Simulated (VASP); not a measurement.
# B3F2 (P-6m2) in VASP: a series of runs

The runs below take B3F2 through single point, relaxation of cell and atoms, with PBE.

Program: VASP 6.6.1. These are calculated values, not measurements. Logs are shortened: lines on timing, memory, paths and dates and some standing lists are left out, and cuts for length are marked.

### Step 1. The cell of the first run

It takes space group P-6m2 (No. 187, hexagonal). Conventional cell: a = 4.093 Å, b = 4.093 Å, c = 3.211 Å, α = 90.00°, β = 90.00°, γ = 120.00°. Within 2.1 Å of B (site symmetry 3m) lie 2 B at 1.54 to 1.67 Å. B (site symmetry -6m2) has 2 F at 1.61 Å within 2.1 Å. F (site symmetry -6m2) has 2 B at 1.61 Å within 2.1 Å. F (site symmetry -6m2) has 15 B at 2.36 to 3.40 Å and 8 F at 2.86 to 3.21 Å within 3.4 Å.

The cell was generated, and may not be a known phase.

### Step 2. Single point, PBE

INCAR reads:

```
ALGO = Normal ; EDIFF = 1E-6
ENCUT = 520 ; GGA = PE
ISIF = 2 ; ISMEAR = 0
LASPH = T ; LCHARG = F
LREAL = F ; LWAVE = F
NBANDS = 20 ; NELM = 60
PREC = Accurate ; SIGMA = 0.1
```

KPOINTS reads:

```
k-points
0
Gamma
  12 12 12
```

POSCAR reads:

```
B3F2
1.0
    4.0927079295      0.0000000000      0.0000000000
   -2.0463539647      3.5443890372      0.0000000000
    0.0000000000      0.0000000000      3.2108984491
B F
3 2
Direct
    0.6666666667      0.3333333333      0.2602559028
    0.6666666667      0.3333333333      0.7397440972
    0.0000000000      0.0000000000      0.5000000000
    0.0000000000      0.0000000000      0.0000000000
    0.3333333333      0.6666666667      0.5000000000
```

Potentials or basis: VASP PAW PBE potentials, release 64 (B, F).

Launch:

```bash
> cat potpaw_PBE.64/B/POTCAR potpaw_PBE.64/F/POTCAR > POTCAR
> mpirun -np 1 vasp_std > vasp.out
```

OUTCAR:

```text
EDIFF = 1E-6
   ENCUT = 520
   GGA = PE
   ISIF = 2
   ISMEAR = 0
   LASPH = T
   LREAL = F
   NELM = 60
   PREC = Accurate

 ion  position               nearest neighbor table
   1  0.667  0.333  0.260-   2 1.54   2 1.67
   2  0.667  0.333  0.740-   1 1.54   1 1.67
   3  0.000  0.000  0.500-   4 1.61   4 1.61
   4  0.000  0.000  0.000-   3 1.61   3 1.61
   5  0.333  0.667  0.500-

  LATTYP: Found a hexagonal cell.
 ALAT       =     4.0927079295
 C/A-ratio  =     0.7845413121

  Lattice vectors:

 A1 = (   4.0927079295,   0.0000000000,   0.0000000000)
 A2 = (  -2.0463539647,   3.5443890372,   0.0000000000)
 A3 = (   0.0000000000,   0.0000000000,   3.2108984491)

Analysis of symmetry for initial positions (statically):
=====================================================================
 Subroutine PRICEL returns:
 Original cell was already a primitive cell.

 Routine SETGRP: Setting up the symmetry group for a
 hexagonal supercell.

 Subroutine GETGRP returns: Found 12 space group operations
 (whereof 12 operations were pure point group operations)
 out of a pool of 24 trial point group operations.

The static configuration has the point symmetry D_3h.

Analysis of symmetry for dynamics (positions and initial velocities):
=====================================================================
 Subroutine PRICEL returns:
 Original cell was already a primitive cell.

 Routine SETGRP: Setting up the symmetry group for a
 hexagonal supercell.

 Subroutine GETGRP returns: Found 12 space group operations
 (whereof 12 operations were pure point group operations)
 out of a pool of 24 trial point group operations.

The dynamic configuration has the point symmetry D_3h.

 Subroutine INISYM returns: Found 12 space group operations
 (whereof 12 operations are pure point group operations),
 and found     1 'primitive' translations

----------------------------------------------------------------------------------------

                                     Primitive cell

  volume of cell :      46.5778

  direct lattice vectors                    reciprocal lattice vectors
     4.092707930  0.000000000  0.000000000     0.244337006  0.141068036  0.000000000
    -2.046353965  3.544389037  0.000000000     0.000000000  0.282136072  0.000000000
     0.000000000  0.000000000  3.210898449     0.000000000  0.000000000  0.311439311

  length of vectors
     4.092707930  4.092707929  3.210898449     0.282136072  0.282136072  0.311439311

  position of ions in fractional coordinates (direct lattice)
     0.666666667  0.333333333  0.260255903
     0.666666667  0.333333333  0.739744097
     0.000000000  0.000000000  0.500000000
     0.000000000  0.000000000  0.000000000
     0.333333333  0.666666667  0.500000000

  ion indices of the primitive-cell ions
   primitive index   ion index
                 1           1
                 2           2
                 3           3
                 4           4
                 5           5

----------------------------------------------------------------------------------------

 KPOINTS: k-points

Automatic generation of k-mesh.
 Grid dimensions read from file:
 generate k-points for:   12   12   12

 Generating k-lattice:

  Cartesian coordinates                     Fractional coordinates (reciprocal lattice)
     0.020361417  0.011755670  0.000000000     0.083333333  0.000000000  0.000000000
     0.000000000  0.023511339  0.000000000     0.000000000  0.083333333  0.000000000
     0.000000000  0.000000000  0.025953276     0.000000000  0.000000000  0.083333333

  Length of vectors
     0.023511339  0.023511339  0.025953276

  Shift w.r.t. Gamma in fractional coordinates (k-lattice)
     0.000000000  0.000000000  0.000000000

 Subroutine IBZKPT returns following result:
 ===========================================

 Found    133 irreducible k-points:

 Following reciprocal coordinates:
            Coordinates               Weight
  0.000000  0.000000  0.000000      1.000000
  0.083333  0.000000  0.000000      6.000000
  0.166667  0.000000  0.000000      6.000000
  0.250000 -0.000000  0.000000      6.000000
  0.333333 -0.000000  0.000000      6.000000
  0.416667 -0.000000  0.000000      6.000000
[... 16 lines left out ...]
  0.250000 -0.000000  0.083333     12.000000
  0.333333 -0.000000  0.083333     12.000000
 [... further k-points ...]
   k-points           NKPTS =    133   k-points in BZ     NKDIM =    133   number of bands    NBANDS=     20
   number of dos      NEDOS =    301   number of ions     NIONS =      5
   total plane-waves  NPLWV =  21600
   dimension x,y,z NGX =    30 NGY =   30 NGZ =   24
   dimension x,y,z NGXF=    60 NGYF=   60 NGZF=   48
   ions per type =               3   2
   NGX,Y,Z   is equivalent  to a cutoff of  12.19, 12.19, 12.43 a.u.
   NGXF,Y,Z  is equivalent  to a cutoff of  24.37, 24.37, 24.85 a.u.
 SYSTEM =  unknown system
   PREC   = accura    normal or accurate (medium, high low for compatibility)
   ISTART =      0    job   : 0-new  1-cont  2-samecut
   ICHARG =      2    charge: 1-file 2-atom 10-const
   ISPIN  =      1    spin polarized calculation?
   LNONCOLLINEAR =      F non collinear calculations
   LSORBIT =      F    spin-orbit coupling
   LASPH  =      T    aspherical Exc in radial PAW
   ENCUT  =  520.0 eV  38.22 Ry    6.18 a.u.   7.61  7.61  5.97*2*pi/ulx,y,z
   NELM   =     60;   NELMIN=  2; NELMDL= -5     # of ELM steps
   EDIFF  = 0.1E-05   stopping-criterion for ELM
   LREAL  =      F    real-space projection
   EDIFFG = 0.1E-04   stopping-criterion for IOM
   NSW    =      0    number of steps for IOM
   IBRION =     -1    ionic relax: 0-MD 1-quasi-New 2-CG
   NFREE  =      0    steps in history (QN), initial steepest desc. (CG)
   ISIF   =      2    stress and relaxation
   ISYM   =      2    0-nonsym 1-usesym 2-fastsym
   POTIM  = 0.5000    time-step for ionic-motion
   TEBEG  =    0.0;   TEEND  =   0.0 temperature during run
   PSTRESS=    0.0 pullay stress
   NELECT =      23.0000    total number of electrons
   NUPDOWN=      -1.0000    fix difference up-down
   EMIN   =  10.00;   EMAX   =-10.00  energy-range for DOS
   EFERMI =   0.00;   METHOD = LEGACY
   ISMEAR =     0;   SIGMA  =   0.10  broadening in eV -4-tet -1-fermi 0-gaus
   EFERMI_NEDOS =   21; number of points for ismear=-14 and -15
   IALGO  =     38    algorithm
   IMIX   =      4    mixing-type and parameters
     AMIX     =   0.40;   BMIX     =  1.00
     AMIX_MAG =   1.60;   BMIX_MAG =  1.00
  volume/ion in A,a.u.               =       9.32        62.86
  Fermi-wavevector in a.u.,A,eV,Ry     =   1.293971  2.445251 22.781063  1.674361
  Thomas-Fermi vector in A             =   2.425583
   LORBIT       =      0    0 simple, 1 ext, 2 COOP (PROOUT), +10 PAW based schemes
   GGA     = PE    functional components
   LHFCALC =     F    Hartree Fock is set to
   AEXX    =    0.0000 exact exchange contribution
   IVDW    =     0    specifies the selected vdW correction
   LEPSILON=     F    determine dielectric tensor
   LRPA    =     F    only Hartree local field effects (RPA)
 non-spin polarized calculation
 Gauss-broadening in eV      SIGMA  =   0.10
  energy-cutoff  :      520.00
  volume of cell :       46.58
 maximum number of plane-waves:      1272
   NGX = 15   NGY = 15   NGZ = 11

 number of electron      23.0000014 magnetization

 Free energy of the ion-electron system (eV)
  ---------------------------------------------------
  ext. energy  EPLUGINS =         0.00000000
  ---------------------------------------------------
  free energy    TOTEN  =       -21.68218581 eV

  energy without entropy =      -21.67177588  energy(sigma->0) =      -21.67698085

 E-fermi :   3.1795     XC(G=0): -10.5902

 val. band max:        3.1784113735   @ k =   0.3333  -0.0000   0.0000
 cond. band min:       3.1853442471   @ k =   0.2500   0.1667   0.2500
 fundamental gap:      0.0069328736
 Fermi energy:         3.1794843872

 k-point     1 :       0.0000    0.0000    0.0000
  band No.  band energies     occupation
      1     -23.3486      2.00000
      2     -19.1836      2.00000
      3      -7.6738      2.00000
      4      -6.0206      2.00000
      5      -4.5720      2.00000
      6      -4.5720      2.00000
[... 12 lines left out ...]
     19      14.1564      0.00000
     20      16.1315      0.00000

 k-point     2 :       0.0833    0.0000    0.0000
  band No.  band energies     occupation
      1     -23.3460      2.00000
      2     -19.1840      2.00000
      3      -7.6714      2.00000
      4      -6.1253      2.00000
      5      -4.6114      2.00000
      6      -4.5231      2.00000
[... 12 lines left out ...]
     19      14.2480      0.00000
     20      16.1259      0.00000

 k-point     3 :       0.1667    0.0000    0.0000
  band No.  band energies     occupation
      1     -23.3383      2.00000
      2     -19.1844      2.00000
      3      -7.6645      2.00000
      4      -6.3839      2.00000
      5      -4.7139      2.00000
      6      -4.3871      2.00000
[... 12 lines left out ...]
     19      14.4467      0.00000
     20      16.1211      0.00000

 k-point     4 :       0.2500   -0.0000    0.0000
  band No.  band energies     occupation
      1     -23.3277      2.00000
      2     -19.1851      2.00000
      3      -7.6550      2.00000
      4      -6.6908      2.00000
      5      -4.8436      2.00000
      6      -4.1850      2.00000
[... 12 lines left out ...]
     19      14.5618      0.00000
     20      16.1261      0.00000

 k-point     5 :       0.3333   -0.0000    0.0000
  band No.  band energies     occupation
      1     -23.3170      2.00000
      2     -19.1856      2.00000
      3      -7.6456      2.00000
      4      -6.9612      2.00000
      5      -4.9635      2.00000
      6      -3.9474      2.00000
[... 12 lines left out ...]
     19      14.4192      0.00000
     20      16.1412      0.00000

 k-point     6 :       0.4167   -0.0000    0.0000
  band No.  band energies     occupation
      1     -23.3091      2.00000
      2     -19.1859      2.00000
      3      -7.6386      2.00000
      4      -7.1421      2.00000
      5      -5.0460      2.00000
      6      -3.7334      2.00000
[... 12 lines left out ...]
     19      14.1180      0.00000
     20      16.1568      0.00000

 k-point     7 :       0.5000   -0.0000    0.0000
  band No.  band energies     occupation
      1     -23.3061      2.00000
      2     -19.1860      2.00000
      3      -7.6361      2.00000
      4      -7.2052      2.00000
      5      -5.0753      2.00000
      6      -3.6409      2.00000
[... 12 lines left out ...]
     19      13.9662      0.00000
     20      16.1633      0.00000
[... 277 lines left out ...]
 k-point    20 :       0.0000    0.0000    0.0833
  band No.  band energies     occupation
      1     -23.3449      2.00000
      2     -19.1825      2.00000
      3      -7.8038      2.00000
      4      -5.8720      2.00000
      5      -4.5283      2.00000
      6      -4.5283      2.00000
[... 12 lines left out ...]
     19      14.2660      0.00000
     20      15.8851      0.00000

 k-point    21 :       0.0833    0.0000    0.0833
  band No.  band energies     occupation
      1     -23.3424      2.00000
      2     -19.1826      2.00000
      3      -7.8022      2.00000
      4      -5.9841      2.00000
      5      -4.5664      2.00000
      6      -4.4709      2.00000
[... 12 lines left out ...]
     19      14.3616      0.00000
     20      15.8744      0.00000

 k-point    22 :       0.1667    0.0000    0.0833
  band No.  band energies     occupation
      1     -23.3350      2.00000
      2     -19.1824      2.00000
      3      -7.7976      2.00000
      4      -6.2548      2.00000
      5      -4.6660      2.00000
      6      -4.3217      2.00000
[... 12 lines left out ...]
     19      14.5728      0.00000
     20      15.8578      0.00000

 k-point    23 :       0.2500   -0.0000    0.0833
  band No.  band energies     occupation
      1     -23.3247      2.00000
      2     -19.1820      2.00000
      3      -7.7912      2.00000
      4      -6.5699      2.00000
      5      -4.7923      2.00000
      6      -4.1146      2.00000
[... 12 lines left out ...]
     19      14.7048      0.00000
     20      15.8579      0.00000

 k-point    24 :       0.3333   -0.0000    0.0833
  band No.  band energies     occupation
      1     -23.3144      2.00000
      2     -19.1815      2.00000
      3      -7.7845      2.00000
      4      -6.8443      2.00000
      5      -4.9094      2.00000
      6      -3.8830      2.00000
[... 12 lines left out ...]
     19      14.5828      0.00000
     20      15.8588      0.00000

 [... further k-points ...]

------------------------ aborting loop because EDIFF is reached ----------------------------------------

  FORCE on cell =-STRESS in cart. coord.  units (eV):
  Direction    XX          YY          ZZ          XY          YZ          ZX
  --------------------------------------------------------------------------------------
  -------------------------------------------------------------------------------------
  Total       -0.1011628     -0.1011628      0.0042424     -0.0000000      0.0000000      0.0000000
  in kB       -3.4797891     -3.4797891      0.1459281     -0.0000000      0.0000000      0.0000000
  external PRESSURE =      -2.2712167 kB  Pullay stress =       0.0000000 kB

 VOLUME and BASIS-vectors are now :
 -----------------------------------------------------------------------------
  energy-cutoff  :      520.00
  volume of cell :       46.58
      direct lattice vectors                 reciprocal lattice vectors
     4.092707930  0.000000000  0.000000000     0.244337006  0.141068036  0.000000000
    -2.046353965  3.544389037  0.000000000     0.000000000  0.282136072  0.000000000
     0.000000000  0.000000000  3.210898449     0.000000000  0.000000000  0.311439311

 POSITION                                       TOTAL-FORCE (eV/Angst)
 -----------------------------------------------------------------------------------
      2.04635      1.18146      0.83566         0.000000      0.000000     -0.005172
      2.04635      1.18146      2.37524         0.000000      0.000000      0.005172
      0.00000      0.00000      1.60545         0.000000      0.000000      0.000000
      0.00000      0.00000      0.00000         0.000000      0.000000      0.000000
     -0.00000      2.36293      1.60545        -0.000000     -0.000000      0.000000
 -----------------------------------------------------------------------------------
    total drift:                               -0.000000      0.000000     -0.000000

  FREE ENERGIE OF THE ION-ELECTRON SYSTEM (eV)
  ---------------------------------------------------
  free  energy   TOTEN  =       -21.6821858115 eV

  energy  without entropy=      -21.6717758824  energy(sigma->0) =      -21.67698085
```

Run time: 82 s. Hardware: 1 thread of Intel Xeon 8481C, shared host; peak memory 0.22 GiB.

What came out:

- Free energy: -21.6822 eV
- Pressure: -0.2 GPa
- Largest force: 0.005 eV/Å
- Band gap on the k mesh: zero (an odd number of electrons rules out a gap without spin polarisation)

Forces on the atoms (eV/Å):
```
B    0.000  0.000 -0.005
B    0.000  0.000  0.005
B    0.000  0.000  0.000
F    0.000  0.000  0.000
F    0.000  0.000  0.000
```

Stress tensor (GPa, compression positive):
```
-0.35  0.00  0.00
 0.00 -0.35  0.00
 0.00  0.00  0.01
```

Caveat: an odd number of electrons without spin polarisation forces a metal; a magnetic or distorted state may lie lower.

### Step 3. Single point, PBE

This run uses another cell than the first one, of 8.45 Å³/atom.

INCAR reads:

```
SYSTEM = B3F2
PREC     = Accurate       ! precision mode
ENCUT    = 520            ! plane-wave cutoff, eV
EDIFF    = 1E-7           ! SCF threshold, eV
ISMEAR   = 0              ! smearing method
SIGMA    = 0.1            ! smearing width, eV
LREAL    = .False.        ! projectors in reciprocal space
LASPH    = .True.         ! aspherical terms in the spheres
NELM     = 80             ! most SCF steps
ALGO     = Normal         ! electronic algorithm
ISIF     = 2              ! what is computed and relaxed
LWAVE    = .False.        ! write WAVECAR
LCHARG   = .True.         ! write CHGCAR
GGA      = PE             ! functional
LELF     = .True.         ! ELF
LVHAR    = .True.       
NBANDS   = 20             ! bands
```

KPOINTS reads:

```
regular mesh
0
Gamma
  6 6 4
  0 0 0
```

POSCAR reads:

```
B3F2
1.0
    3.4013520400      0.0000000000      0.0000000000
   -1.7006760200      2.9456572700      0.0000000000
    0.0000000000      0.0000000000      4.2188471800
B F
3 2
Direct
    0.6666666700      0.3333333300      0.2422697800
    0.6666666700      0.3333333300      0.7577302200
    0.0000000000      0.0000000000      0.5000000000
    0.0000000000      0.0000000000      0.0000000000
    0.3333333300      0.6666666700      0.5000000000
```

Potentials or basis: VASP PAW PBE potentials, release 64 (B, F).

Launch:

```bash
> cat potpaw_PBE.64/B/POTCAR potpaw_PBE.64/F/POTCAR > POTCAR
> mpirun -np 1 vasp_std > vasp.out
```

Wall time 15 s (1 thread of Intel Xeon 8481C, shared host); peak memory 0.16 GiB.

It converged, with:

```
Free energy            : -16.9284 eV
Pressure               : 18.0 GPa
Largest force          : 0.649 eV/Å
Band gap on the k mesh : zero (an odd number of electrons rules out a gap without spin polarisation)
```

Forces in eV/Å, atoms in the order of the input:
```
B    0.000  0.000  0.649
B    0.000  0.000 -0.649
B    0.000  0.000  0.000
F    0.000  0.000  0.000
F    0.000  0.000  0.000
```

Stress tensor (GPa, compression positive):
```
 40.15   0.00   0.00
  0.00  40.15   0.00
  0.00   0.00 -26.22
```

Levels at points of the mesh, in eV from the Fermi level:
```tsv
k point	band 9	band 10	band 11	band 12	band 13	band 14	band 15	band 16
(0.00, 0.00, 0.00)	-5.76	-4.07	-0.52	-0.52	0.75	2.65	4.24	4.24
(0.50, 0.00, 0.00)	-4.55	-2.57	-0.89	-0.65	1.66	2.55	3.01	3.19
(0.00, 0.00, 0.50)	-4.86	-4.31	-0.72	-0.72	1.33	2.59	2.59	2.98
(0.50, 0.00, 0.50)	-4.34	-2.98	-0.54	0.02	1.37	3.04	3.82	4.41
```

Caveat: the k points lie up to 0.37 Å⁻¹ apart, too coarse for converged energies and pressures of a metal; an odd number of electrons without spin polarisation forces a metal; a magnetic or distorted state may lie lower.

(Continued in part 2 of 2.)

The gap in the log of VASP goes by the Fermi energy; the results here count the filled bands.